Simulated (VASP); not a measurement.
# HfB5C2 (F-43m) in VASP: further runs, part 2 of 2

VASP 6.6.1. Earlier steps stand in the parts before.

## (3) Relaxation of cell and atoms, PBE

This run uses another cell than the first one, of 11.51 Å³/atom.

Input file INCAR:

```
PREC     = Accurate       # precision mode
ENCUT    = 600            # plane-wave cutoff, eV
EDIFF    = 1E-7           # SCF threshold, eV
ISMEAR   = 0              # smearing method
SIGMA    = 0.2            # smearing width, eV
LREAL    = F              # projectors in reciprocal space
LASPH    = T              # aspherical terms in the spheres
NELM     = 120            # most SCF steps
ALGO     = Normal         # electronic algorithm
ISIF     = 3              # what is computed and relaxed
LWAVE    = F              # write WAVECAR
LCHARG   = F              # write CHGCAR
GGA      = PE             # functional
IBRION   = 2              # ionic algorithm
NSW      = 36             # ionic steps
EDIFFG   = -0.08          # ionic threshold
GGA_COMPAT= F            
NELMIN   = 4
```

Input file KPOINTS:

```
regular mesh
0
Gamma
  4 4 4
```

Input file POSCAR:

```
HfB5C2
1.0
    0.0000000000      3.5837709100      3.5837709100
    3.5837709100      0.0000000000      3.5837709100
    3.5837709100      3.5837709100      0.0000000000
Hf B C
1 5 2
Direct
    0.5000000000      0.5000000000      0.5000000000
    0.8513470400      0.8513470400      0.8513470400
    0.8513470400      0.8513470400      0.4459588700
    0.8513470400      0.4459588700      0.8513470400
    0.4459588700      0.8513470400      0.8513470400
    0.2500000000      0.2500000000      0.2500000000
    0.7500000000      0.7500000000      0.7500000000
    0.0000000000      0.0000000000      0.0000000000
```

Potentials or basis: VASP PAW PBE potentials, release 64 (Hf_pv, B, C).

Run with:

```sh
> cat potpaw_PBE.64/Hf_pv/POTCAR potpaw_PBE.64/B/POTCAR potpaw_PBE.64/C/POTCAR > POTCAR
> mpirun -np 1 vasp_std > vasp.out
```

OUTCAR:

```text
PREC = Accurate
   ENCUT = 600
   EDIFF = 1E-7
   ISMEAR = 0
   LREAL = F
   LASPH = T
   NELM = 120
   ISIF = 3
   GGA = PE
   IBRION = 2
   NSW = 36
   EDIFFG = -0.08
   NELMIN = 4

 ion  position               nearest neighbor table
   1  0.500  0.500  0.500-   3 2.93   4 2.93   5 2.93   2 2.93   2 2.93   2 2.93   4 2.93   3 2.93
                             5 2.93   3 2.93   5 2.93   4 2.93
   2  0.851  0.851  0.851-   7 1.26   8 1.85   5 2.05   3 2.05   4 2.05   1 2.93   1 2.93   1 2.93

   3  0.851  0.851  0.446-   7 1.26   8 1.85   5 2.05   2 2.05   4 2.05   1 2.93   1 2.93   1 2.93

   4  0.851  0.446  0.851-   7 1.26   8 1.85   5 2.05   2 2.05   3 2.05   1 2.93   1 2.93   1 2.93

   5  0.446  0.851  0.851-   7 1.26   8 1.85   4 2.05   2 2.05   3 2.05   1 2.93   1 2.93   1 2.93

   6  0.250  0.250  0.250-
   7  0.750  0.750  0.750-   2 1.26   3 1.26   4 1.26   5 1.26
   8  0.000  0.000  0.000-   3 1.85   4 1.85   5 1.85   2 1.85

  LATTYP: Found a face centered cubic cell.
 ALAT       =     7.1675418200

  Lattice vectors:

 A1 = (   0.0000000000,   3.5837709100,   3.5837709100)
 A2 = (   3.5837709100,   0.0000000000,   3.5837709100)
 A3 = (   3.5837709100,   3.5837709100,   0.0000000000)

Analysis of symmetry for initial positions (statically):
=====================================================================
 Subroutine PRICEL returns:
 Original cell was already a primitive cell.

 Routine SETGRP: Setting up the symmetry group for a
 face centered cubic supercell.

 Subroutine GETGRP returns: Found 24 space group operations
 (whereof 24 operations were pure point group operations)
 out of a pool of 48 trial point group operations.

The static configuration has the point symmetry T_d .

Analysis of symmetry for dynamics (positions and initial velocities):
=====================================================================
 Subroutine PRICEL returns:
 Original cell was already a primitive cell.

 Routine SETGRP: Setting up the symmetry group for a
 face centered cubic supercell.

 Subroutine GETGRP returns: Found 24 space group operations
 (whereof 24 operations were pure point group operations)
[... 122 lines left out ...]
   GGA     = PE    functional components
   LHFCALC =     F    Hartree Fock is set to
   AEXX    =    0.0000 exact exchange contribution
   IVDW    =     0    specifies the selected vdW correction
   LEPSILON=     F    determine dielectric tensor
   LRPA    =     F    only Hartree local field effects (RPA)
 conjugate gradient relaxation of ions
 non-spin polarized calculation
 Gauss-broadening in eV      SIGMA  =   0.20
  energy-cutoff  :      600.00
  volume of cell :       92.06
 maximum number of plane-waves:      3119
   NGX = 21   NGY = 21   NGZ = 21

--------------------------------------- Ionic step        1  -------------------------------------------

 number of electron      33.0000000 magnetization

 Free energy of the ion-electron system (eV)
  ---------------------------------------------------
  ext. energy  EPLUGINS =         0.00000000
  ---------------------------------------------------
  free energy    TOTEN  =       -41.28182366 eV

  energy without entropy =      -41.16801345  energy(sigma->0) =      -41.22491856

------------------------ aborting loop because EDIFF is reached ----------------------------------------

  FORCE on cell =-STRESS in cart. coord.  units (eV):
  Direction    XX          YY          ZZ          XY          YZ          ZX
  --------------------------------------------------------------------------------------
  -------------------------------------------------------------------------------------
  Total        9.8611449      9.8611449      9.8611449      0.0000000     -0.0000000      0.0000000
  in kB      171.6276304    171.6276304    171.6276304      0.0000000     -0.0000000      0.0000000
  external PRESSURE =     171.6276304 kB  Pullay stress =       0.0000000 kB
[... 29 lines left out ...]
--------------------------------------- Ionic step        2  -------------------------------------------

 number of electron      32.9999998 magnetization

 E-fermi :   2.9036     XC(G=0):  -9.7502

 val. band max:        2.8764486222   @ k =  -0.2500   0.2500   0.0000
 cond. band min:       2.9494404198   @ k =   0.5000   0.5000   0.0000
 fundamental gap:      0.0729917976
 Fermi energy:         2.9036394132

 k-point     1 :       0.0000    0.0000    0.0000
  band No.  band energies     occupation
      1     -29.6904      2.00000
      2     -29.6904      2.00000
      3     -29.6904      2.00000
      4     -18.3948      2.00000
      5     -10.4960      2.00000
      6     -10.4960      2.00000
[... 474 lines left out ...]
--------------------------------------- Ionic step        9  -------------------------------------------

 number of electron      33.0000001 magnetization

 Free energy of the ion-electron system (eV)
  ---------------------------------------------------
  ext. energy  EPLUGINS =         0.00000000
  ---------------------------------------------------
  free energy    TOTEN  =       -51.86161091 eV

  energy without entropy =      -51.76288655  energy(sigma->0) =      -51.81224873

 E-fermi :   5.5600     XC(G=0): -11.1334

 val. band max:        5.5463127620   @ k =   0.5000   0.0000   0.0000
 cond. band min:       5.6127124627   @ k =   0.5000   0.2500   0.0000
 fundamental gap:      0.0663997007
 Fermi energy:         5.5600388204

 k-point     1 :       0.0000    0.0000    0.0000
  band No.  band energies     occupation
      1     -25.9151      2.00000
      2     -25.9151      2.00000
      3     -25.9151      2.00000
      4     -11.1753      2.00000
      5      -9.1954      2.00000
      6      -3.0058      2.00000
[... 216 lines left out ...]
  FREE ENERGIE OF THE ION-ELECTRON SYSTEM (eV)
  ---------------------------------------------------
  free  energy   TOTEN  =       -51.8616109144 eV

  energy  without entropy=      -51.7628865528  energy(sigma->0) =      -51.81224873

 reached required accuracy - stopping structural energy minimisation
```

OSZICAR:

```text
N       E                     dE             d eps       ncg     rms          rms(c)
DAV:   1     0.142855510990E+03    0.14286E+03   -0.17937E+04   336   0.159E+03
DAV:   2    -0.385078695754E+02   -0.18136E+03   -0.17395E+03   408   0.318E+02
DAV:   3    -0.545324252151E+02   -0.16025E+02   -0.15532E+02   480   0.713E+01
[... 118 lines left out ...]
DAV:   6    -0.518616144479E+02   -0.66402E-05   -0.21817E-04   429   0.961E-02    0.665E-02
DAV:   7    -0.518616150957E+02   -0.64785E-06   -0.25302E-05   404   0.274E-02    0.296E-02
DAV:   8    -0.518616111446E+02    0.39512E-05   -0.99212E-06   469   0.219E-02    0.716E-03
DAV:   9    -0.518616109514E+02    0.19317E-06   -0.41119E-06   414   0.126E-02    0.311E-03
DAV:  10    -0.518616109144E+02    0.37033E-07   -0.37940E-07   306   0.400E-03
   9 F= -.51861611E+02 E0= -.51812249E+02  d E =-.106180E+00
```

CONTCAR:

```text
HfB5C2
   1.00000000000000
     0.0000000000000000    3.4585413306712649    3.4585413306712649
     3.4585413306712649    0.0000000000000000    3.4585413306712649
     3.4585413306712649    3.4585413306712649   -0.0000000000000000
  Hf              B               C
     1     5     2
Direct
     0.5000000000000000    0.5000000000000000    0.5000000000000000
     0.8769685921921605    0.8769685921921605    0.8769685921921606
     0.8769685921921606    0.8769685921921605    0.3690942134235178
     0.8769685921921605    0.3690942134235179    0.8769685921921605
     0.3690942134235179    0.8769685921921605    0.8769685921921605
     0.2500000000000000    0.2500000000000000    0.2500000000000000
     0.7500000000000000    0.7500000000000000    0.7500000000000000
     0.0000000000000000    0.0000000000000000    0.0000000000000000

  0.00000000E+00  0.00000000E+00  0.00000000E+00
  0.00000000E+00  0.00000000E+00  0.00000000E+00
  0.00000000E+00  0.00000000E+00  0.00000000E+00
  0.00000000E+00  0.00000000E+00  0.00000000E+00
  0.00000000E+00  0.00000000E+00  0.00000000E+00
  0.00000000E+00  0.00000000E+00  0.00000000E+00
  0.00000000E+00  0.00000000E+00  0.00000000E+00
  0.00000000E+00  0.00000000E+00  0.00000000E+00
```

Wall time 2.4 min (1 thread of Intel Xeon 8481C, shared host); peak memory 0.26 GiB.

What came out:

```yaml
Free_energy: -51.8616 eV
Relaxed_volume: 10.34 Å³/atom
Relaxed_cell: a = 4.891 Å, b = 4.891 Å, c = 4.891 Å, α = 60.00°, β = 60.00°, γ = 60.00°
Space_group_after_relaxing_to_0.1_Å: F-43m (No. 216)
Pressure_after_relaxing: -0.2 GPa
Largest_force_after_relaxing: 0.008 eV/Å
Band_gap_on_the_k_mesh: zero (an odd number of electrons rules out a gap without spin polarisation)
```

Forces on the atoms (eV/Å):
```
Hf   0.000  0.000  0.000
B    0.005  0.005  0.005
B   -0.005 -0.005  0.005
B   -0.005  0.005 -0.005
B    0.005 -0.005 -0.005
B    0.000  0.000  0.000
C    0.000  0.000  0.000
C    0.000  0.000  0.000
```

Final structure:
```xyz
8
Lattice="0.0000 3.4585 3.4585 3.4585 0.0000 3.4585 3.4585 3.4585 0.0000" Properties=species:S:1:pos:R:3 pbc="T T T"
Hf    3.4585    3.4585    3.4585
B     6.0661    6.0661    6.0661
B     4.3096    4.3096    6.0661
B     4.3096    6.0661    4.3096
B     6.0661    4.3096    4.3096
B     1.7293    1.7293    1.7293
C     5.1878    5.1878    5.1878
C     0.0000    0.0000    0.0000
```

Caveat: the k points lie up to 0.39 Å⁻¹ apart in the final cell, too coarse for converged energies and pressures of a metal; spin-orbit coupling is left out, which moves the levels of the heavy elements; an odd number of electrons without spin polarisation forces a metal; a magnetic or distorted state may lie lower.

The gap in the log of VASP goes by the Fermi energy; the results here count the filled bands.